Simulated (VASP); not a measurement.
Set up this calculation in VASP 6.6.1, as the native input.

| Property | Result |
| --- | --- |
| Task | single point |
| Functional | PBE |
| Dispersion | D3(BJ) |
| Potentials or basis | VASP PAW PBE potentials, release 64 (Si, O) |
| Cutoff | 520 eV |
| k mesh | 2 × 2 × 2, shifted |
| Occupations | fermi-dirac, width 0.2241 eV |
| Spin | no spin polarisation |
| Dipole correction | no |
| Further INCAR settings | LREAL = Auto; ALGO = Normal; EDIFF = 1e-06; NBANDS = 63; ISYM = -1 |

The structure of SiO2 lies in POSCAR:

```
SiO2
1.0
    0.0000000000      0.0000000000      5.3265653958
    0.0000000000      8.6298617652      0.0000000000
   -7.3085432174     -4.3149308826     -2.6632826979
Si O
6 12
Direct
    0.0924687125      0.3406303582      0.6747697665
    0.7451715928      0.9846654656     -0.0097934702
    0.4226934677      0.6451256176      0.3428233131
    0.5782389140      0.3335153932      0.6424336370
    0.2359110373      0.0102534421     -0.0153826825
    0.9250340316      0.6667892814      0.3505813572
    0.7231783860      0.6335724532      0.4490645950
    0.3978207525      0.2921232768      0.7378939742
    0.0306760351      0.9251778433      0.0560567254
    0.8059308970      0.1957370382      0.5567916723
    0.4602217289      0.8812169631      0.9363655378
    0.1301704326      0.5544222587      0.2146468801
    0.1840345536      0.7950443236      0.4730132801
    0.8882449834      0.4535821406      0.7895290249
    0.5216515958      0.1604006119      0.0841297618
    0.3018369693      0.4091301258      0.5848043684
    0.9268664300      0.0179877425      0.8875849546
    0.6302140144      0.7149943101      0.2556924061
```

This cell differs from its parent crystal: dynamics (nvt nose hoover) at 2600 K, volume x 1.1, from the last frame before.

The input as run:

INCAR

```
ALGO = Normal
EDIFF = 1E-6
ENCUT = 520
GGA = PE
GGA_COMPAT = F
ISIF = 2
ISMEAR = -1
ISYM = -1
IVDW = 12
LASPH = T
LCHARG = F
LREAL = Auto
LWAVE = F
NBANDS = 63
NELM = 120
PREC = Accurate
SIGMA = 0.2241
```

KPOINTS

```
explicit points
4
Reciprocal
  0.25000000   0.25000000   0.25000000 2
  0.25000000   0.25000000   0.75000000 2
  0.25000000   0.75000000   0.25000000 2
  0.25000000   0.75000000   0.75000000 2
```

Potentials or basis: VASP PAW PBE potentials, release 64 (Si, O).

Launch:

```bash
$ cat potpaw_PBE.64/Si/POTCAR potpaw_PBE.64/O/POTCAR > POTCAR
$ mpirun -np 1 vasp_std > vasp.out
```

It gave:

The pressure is 1.0 GPa, the largest force is 9.330 eV/Å and the band gap on the k mesh is 2.59 eV (least direct gap 2.60 eV). The dispersion energy per atom is -0.087 eV.

Caveat: the stress differs along the axes, from -26 to 15 GPa; the atoms stand as in a frame of molecular dynamics; a shifted mesh leaves out Γ, where band edges can lie; forces of over 1 eV/Å act on the atoms, so gaps and moduli don't describe the material at rest.

Wall time 2 min on 1 thread of Intel(R) Xeon(R) Platinum 8559C (Emerald Rapids) (shared host), peak memory 0.39 GiB.
